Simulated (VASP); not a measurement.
# W (I4/mmm) in VASP: a series of runs

W is run at these levels: LDA; tasks: single point.

All numbers are computed with VASP 6.6.1; they aren't measurements. Logs are shortened: lines on timing, memory, paths and dates and some standing lists are left out, and cuts for length are marked.

## 1. The cell of the first run

The structure is tetragonal, space group I4/mmm (No. 139). The conventional cell has a = 2.983 Å, b = 2.983 Å, c = 3.806 Å, α = 90.00°, β = 90.00°, γ = 90.00°. W (site symmetry 4/mmm) has 14 W at 2.84 to 3.81 Å within 3.9 Å.

## 2. Single point, LDA (16.93 Å³/atom)

File INCAR:

```
SYSTEM = W
ALGO = Fast
EDIFF = 1E-7
ENCUT = 520
GGA = CA
ISIF = 2
ISMEAR = 0
LASPH = .TRUE.
LCHARG = .TRUE.
LELF = .TRUE.
LREAL = .FALSE.
LVHAR = .TRUE.
LWAVE = .FALSE.
NBANDS = 13
NELM = 60
PREC = Accurate
SIGMA = 0.15
```

File KPOINTS:

```
k-points
0
G
  22 22 22
  0 0 0
```

File POSCAR:

```
W
1.0
    0.0000000000      2.1092358638      1.9029525963
    2.1092358638      0.0000000000      1.9029525963
    2.1092358638      2.1092358638      0.0000000000
W
1
Direct
    0.0000000000      0.0000000000      0.0000000000
```

Potentials or basis: VASP PAW LDA potentials, release 64 (W_sv).

Command:

```bash
$ cat potpaw_LDA.64/W_sv/POTCAR > POTCAR
$ mpirun -np 1 vasp_std > vasp.out
```

OUTCAR:

```text
SYSTEM = W
   EDIFF = 1E-7
   ENCUT = 520
   GGA = CA
   ISIF = 2
   ISMEAR = 0
   LASPH = .TRUE.
   LREAL = .FALSE.
   NELM = 60
   PREC = Accurate

 ion  position               nearest neighbor table
   1  0.000  0.000  0.000-

  LATTYP: Found a body centered tetragonal cell.
 ALAT       =     2.9829099648
 C/A-ratio  =     1.2759034760

  Lattice vectors:

 A1 = (   0.0000000000,  -2.1092358638,  -1.9029525963)
 A2 = (   0.0000000000,   2.1092358638,  -1.9029525963)
 A3 = (   2.1092358638,   0.0000000000,   1.9029525963)

Analysis of symmetry for initial positions (statically):
=====================================================================
 Subroutine PRICEL returns:
 Original cell was already a primitive cell.

 Routine SETGRP: Setting up the symmetry group for a
 body centered tetragonal supercell.

 Subroutine GETGRP returns: Found 16 space group operations
 (whereof 16 operations were pure point group operations)
 out of a pool of 16 trial point group operations.

The static configuration has the point symmetry D_4h.

Analysis of symmetry for dynamics (positions and initial velocities):
=====================================================================
 Subroutine PRICEL returns:
 Original cell was already a primitive cell.

 Routine SETGRP: Setting up the symmetry group for a
 body centered tetragonal supercell.

 Subroutine GETGRP returns: Found 16 space group operations
 (whereof 16 operations were pure point group operations)
 out of a pool of 16 trial point group operations.

The dynamic configuration has the point symmetry D_4h.

 Subroutine INISYM returns: Found 16 space group operations
 (whereof 16 operations are pure point group operations),
 and found     1 'primitive' translations

----------------------------------------------------------------------------------------

                                     Primitive cell

  volume of cell :      16.9320

  direct lattice vectors                    reciprocal lattice vectors
     0.000000000  2.109235864  1.902952596    -0.237052673  0.237052673  0.262749582
     2.109235864  0.000000000  1.902952596     0.237052673 -0.237052673  0.262749582
     2.109235864  2.109235864  0.000000000     0.237052673  0.237052673 -0.262749582

  length of vectors
     2.840792937  2.840792937  2.982909965     0.425940469  0.425940469  0.425940469

  position of ions in fractional coordinates (direct lattice)
     0.000000000  0.000000000  0.000000000

  ion indices of the primitive-cell ions
   primitive index   ion index
                 1           1

----------------------------------------------------------------------------------------

 KPOINTS: k-points

Automatic generation of k-mesh.
 Grid dimensions read from file:
 generate k-points for:   22   22   22

 Generating k-lattice:

  Cartesian coordinates                     Fractional coordinates (reciprocal lattice)
    -0.010775122  0.010775122  0.011943163     0.045454545  0.000000000  0.000000000
     0.010775122 -0.010775122  0.011943163     0.000000000  0.045454545  0.000000000
     0.010775122  0.010775122 -0.011943163     0.000000000  0.000000000  0.045454545

  Length of vectors
     0.019360930  0.019360930  0.019360930

  Shift w.r.t. Gamma in fractional coordinates (k-lattice)
     0.000000000  0.000000000  0.000000000

 Subroutine IBZKPT returns following result:
 ===========================================

 Found    834 irreducible k-points:

 Following reciprocal coordinates:
            Coordinates               Weight
  0.000000  0.000000  0.000000      1.000000
  0.045455  0.000000  0.000000      8.000000
  0.090909  0.000000  0.000000      8.000000
  0.136364 -0.000000  0.000000      8.000000
  0.181818 -0.000000  0.000000      8.000000
  0.227273 -0.000000  0.000000      8.000000
[... 16 lines left out ...]
  0.500000  0.045455  0.000000      8.000000
 -0.454545  0.045455  0.000000      8.000000
 [... further k-points ...]
   k-points           NKPTS =    834   k-points in BZ     NKDIM =    834   number of bands    NBANDS=     13
   number of dos      NEDOS =    301   number of ions     NIONS =      1
   total plane-waves  NPLWV =  13824
   dimension x,y,z NGX =    24 NGY =   24 NGZ =   24
   dimension x,y,z NGXF=    48 NGYF=   48 NGZF=   48
   ions per type =               1
   NGX,Y,Z   is equivalent  to a cutoff of  14.05, 14.05, 13.38 a.u.
   NGXF,Y,Z  is equivalent  to a cutoff of  28.09, 28.09, 26.75 a.u.
 SYSTEM =  W
   PREC   = accura    normal or accurate (medium, high low for compatibility)
   ISTART =      0    job   : 0-new  1-cont  2-samecut
   ICHARG =      2    charge: 1-file 2-atom 10-const
   ISPIN  =      1    spin polarized calculation?
   LNONCOLLINEAR =      F non collinear calculations
   LSORBIT =      F    spin-orbit coupling
   LASPH  =      T    aspherical Exc in radial PAW
   ENCUT  =  520.0 eV  38.22 Ry    6.18 a.u.   5.28  5.28  5.55*2*pi/ulx,y,z
   NELM   =     60;   NELMIN=  2; NELMDL= -5     # of ELM steps
   EDIFF  = 0.1E-06   stopping-criterion for ELM
   LREAL  =      F    real-space projection
   EDIFFG = 0.1E-05   stopping-criterion for IOM
   NSW    =      0    number of steps for IOM
   IBRION =     -1    ionic relax: 0-MD 1-quasi-New 2-CG
   NFREE  =      0    steps in history (QN), initial steepest desc. (CG)
   ISIF   =      2    stress and relaxation
   ISYM   =      2    0-nonsym 1-usesym 2-fastsym
   POTIM  = 0.5000    time-step for ionic-motion
   TEBEG  =    0.0;   TEEND  =   0.0 temperature during run
   PSTRESS=    0.0 pullay stress
   NELECT =      14.0000    total number of electrons
   NUPDOWN=      -1.0000    fix difference up-down
   EMIN   =  10.00;   EMAX   =-10.00  energy-range for DOS
   EFERMI =   0.00;   METHOD = LEGACY
   ISMEAR =     0;   SIGMA  =   0.15  broadening in eV -4-tet -1-fermi 0-gaus
   EFERMI_NEDOS =   21; number of points for ismear=-14 and -15
   IALGO  =     68    algorithm
   IMIX   =      4    mixing-type and parameters
     AMIX     =   0.40;   BMIX     =  1.00
     AMIX_MAG =   1.60;   BMIX_MAG =  1.00
  volume/ion in A,a.u.               =      16.93       114.26
  Fermi-wavevector in a.u.,A,eV,Ry     =   1.536555  2.903668 32.123369  2.361001
  Thomas-Fermi vector in A             =   2.643187
   LORBIT       =      0    0 simple, 1 ext, 2 COOP (PROOUT), +10 PAW based schemes
   GGA     = CA    functional components
   LHFCALC =     F    Hartree Fock is set to
   AEXX    =    0.0000 exact exchange contribution
   IVDW    =     0    specifies the selected vdW correction
   LEPSILON=     F    determine dielectric tensor
   LRPA    =     F    only Hartree local field effects (RPA)
 non-spin polarized calculation
 RMM-DIIS sequential band-by-band and
 Gauss-broadening in eV      SIGMA  =   0.15
  energy-cutoff  :      520.00
  volume of cell :       16.93
 maximum number of plane-waves:       475
 NGX is ok and might be reduce to    24

 number of electron      14.0000002 magnetization

 Free energy of the ion-electron system (eV)
  ---------------------------------------------------
  ext. energy  EPLUGINS =         0.00000000
  ---------------------------------------------------
  free energy    TOTEN  =       -13.64060731 eV

  energy without entropy =      -13.63031275  energy(sigma->0) =      -13.63546003

 E-fermi :  10.1403     XC(G=0): -13.4561

 val. band max:       10.1403393329   @ k =  -0.1818   0.1364   0.0455
 cond. band min:      10.1415920209   @ k =  -0.3636   0.1818   0.0909
 fundamental gap:      0.0012526880
 Fermi energy:        10.1403475482

 k-point     1 :       0.0000    0.0000    0.0000
  band No.  band energies     occupation
      1     -63.3956      2.00000
      2     -27.3145      2.00000
      3     -27.3145      2.00000
      4     -27.2842      2.00000
      5       1.1885      2.00000
      6       9.0355      2.00000
      7       9.0355      2.00000
      8      10.2632      0.24659
      9      11.3633      0.00000
     10      13.0171      0.00000
     11      22.9325      0.00000
     12      26.7316      0.00000
     13      26.7316      0.00000

 k-point     2 :       0.0455    0.0000    0.0000
  band No.  band energies     occupation
      1     -63.3936      2.00000
      2     -27.3315      2.00000
      3     -27.3189      2.00000
      4     -27.2914      2.00000
      5       1.2772      2.00000
      6       9.0187      2.00000
      7       9.0744      2.00000
      8      10.2501      0.30094
      9      11.3444      0.00000
     10      12.9669      0.00000
     11      23.1090      0.00000
     12      26.6558      0.00000
     13      26.8873      0.00000

 k-point     3 :       0.0909    0.0000    0.0000
  band No.  band energies     occupation
      1     -63.3879      2.00000
      2     -27.3936      2.00000
      3     -27.3320      2.00000
      4     -27.2996      2.00000
      5       1.5373      2.00000
      6       8.9497      2.00000
      7       9.1738      2.00000
      8      10.2416      0.33980
      9      11.3118      0.00000
     10      12.8344      0.00000
     11      23.6007      0.00000
     12      26.3036      0.00000
     13      27.3452      0.00000
[... 305 lines left out ...]
 k-point    23 :       0.5000    0.0455    0.0000
  band No.  band energies     occupation
      1     -63.2978      2.00000
      2     -28.3518      2.00000
      3     -27.5368      2.00000
      4     -27.3786      2.00000
      5       4.5991      2.00000
      6       8.5192      2.00000
      7       9.7324      1.99988
      8      10.5719      0.00005
      9      14.3475      0.00000
     10      15.1607      0.00000
     11      19.8072      0.00000
     12      22.5489      0.00000
     13      27.6627      0.00000

 k-point    24 :      -0.4545    0.0455    0.0000
  band No.  band energies     occupation
      1     -63.2990      2.00000
      2     -28.3400      2.00000
      3     -27.5311      2.00000
      4     -27.3824      2.00000
      5       4.5952      2.00000
      6       8.5276      2.00000
      7       9.6504      2.00000
      8      10.5982      0.00002
      9      14.3763      0.00000
     10      14.9405      0.00000
     11      19.9352      0.00000
     12      22.5901      0.00000
     13      28.0153      0.00000

 [... further k-points ...]

------------------------ aborting loop because EDIFF is reached ----------------------------------------

  FORCE on cell =-STRESS in cart. coord.  units (eV):
  Direction    XX          YY          ZZ          XY          YZ          ZX
  --------------------------------------------------------------------------------------
  -------------------------------------------------------------------------------------
  Total       -1.2860327     -1.2860327     -3.7345709      0.0000000     -0.0000000      0.0000000
  in kB     -121.6898445   -121.6898445   -353.3808678      0.0000000     -0.0000000      0.0000000
  external PRESSURE =    -198.9201856 kB  Pullay stress =       0.0000000 kB

 VOLUME and BASIS-vectors are now :
 -----------------------------------------------------------------------------
  energy-cutoff  :      520.00
  volume of cell :       16.93
      direct lattice vectors                 reciprocal lattice vectors
     0.000000000  2.109235864  1.902952596    -0.237052673  0.237052673  0.262749582
     2.109235864  0.000000000  1.902952596     0.237052673 -0.237052673  0.262749582
     2.109235864  2.109235864  0.000000000     0.237052673  0.237052673 -0.262749582

 POSITION                                       TOTAL-FORCE (eV/Angst)
 -----------------------------------------------------------------------------------
      0.00000      0.00000      0.00000        -0.000000      0.000000      0.000000
 -----------------------------------------------------------------------------------
    total drift:                               -0.000000      0.000000      0.000000

  FREE ENERGIE OF THE ION-ELECTRON SYSTEM (eV)
  ---------------------------------------------------
  free  energy   TOTEN  =       -13.6406073129 eV

  energy  without entropy=      -13.6303127534  energy(sigma->0) =      -13.63546003
```

Wall time 2 min (1 thread of Intel Xeon Platinum 8488C (Sapphire Rapids), shared host); peak memory 0.27 GiB.

Results:

```yaml
Free_energy: -13.6406 eV
Pressure: -19.9 GPa
Band_gap_on_the_k_mesh: zero (bands 7 and 8 overlap by 4.94 eV)
```

Stress tensor (GPa, compression positive):
```
-12.17   0.00   0.00
  0.00 -12.17   0.00
  0.00   0.00 -35.34
```

Levels at points of the mesh, in eV from the Fermi level:
```
           k point  band 4  band 5  band 6  band 7  band 8  band 9  band 10  band 11
(0.00, 0.00, 0.00)  -37.42   -8.95   -1.10   -1.10    0.12    1.22     2.88    12.79
(0.50, 0.00, 0.00)  -37.50   -5.62   -1.70   -0.19    0.52    4.04     5.02     9.70
(0.50, 0.50, 0.00)  -37.96   -5.40   -4.72    4.20    4.48    5.27     5.27    10.32
(0.50, 0.00, 0.50)  -37.68   -5.52   -4.36    2.17    4.26    4.51     5.81    11.21
```

Caveat: the stress differs along the axes, from -35 to -12 GPa; spin-orbit coupling is left out, which moves the levels of the heavy elements.

(Continued in part 2 of 2.)
